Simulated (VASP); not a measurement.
Runs of VASP 6.6.1 on PtS2. The structure is trigonal, space group P-3m1 (No. 164). The conventional cell has a = 3.543 Å, b = 3.543 Å, c = 5.039 Å, α = 90.00°, β = 90.00°, γ = 120.00°. Pt (site symmetry -3m) has 6 S at 2.34 Å within 3.1 Å. S (site symmetry 3m) has 3 Pt at 2.34 Å and 3 S at 3.07 Å within 3.1 Å. 

```csv
k mesh,gap on the mesh (eV),pressure (GPa),largest force (eV/Å)
4 × 4 × 3,0.91,-7.2,0.26
3 × 3 × 2,1.05,(b),0.09
6 × 6 × 4,0.80,-6.8,0.22
7 × 7 × 5,(a),(c),0.22
```

Alike in all rows: task single point; level slater exchange, pbe correlation; potentials or basis VASP PAW PBE potentials, release 64 (Pt, S); no spin polarisation; cell as given; cutoff (eV) 500; smearing gaussian 0.1 eV.

Task: Fill in the values left out.

Result: (a) 0.69; (b) -7.5; (c) -6.9.

Caveats: some runs use coarse meshes; the PAW data sets were made with another functional, which shifts forces and pressure a little; spin-orbit coupling is left out, which moves the levels of the heavy elements; the cell stands under tension (at least some runs).

A k mesh can miss the band edges, and the runs leave out spin-orbit coupling on Pt.

Timing: 4 timed runs behind this (inputs of 3 atoms) needed 19 to 42 s of wall time each, on one MPI rank of Intel Xeon Platinum 8259CL (Skylake/Cascade Lake). Launch command: `mpirun -np 1 vasp_std > vasp.out`. The hosts were shared, so the times are rough.
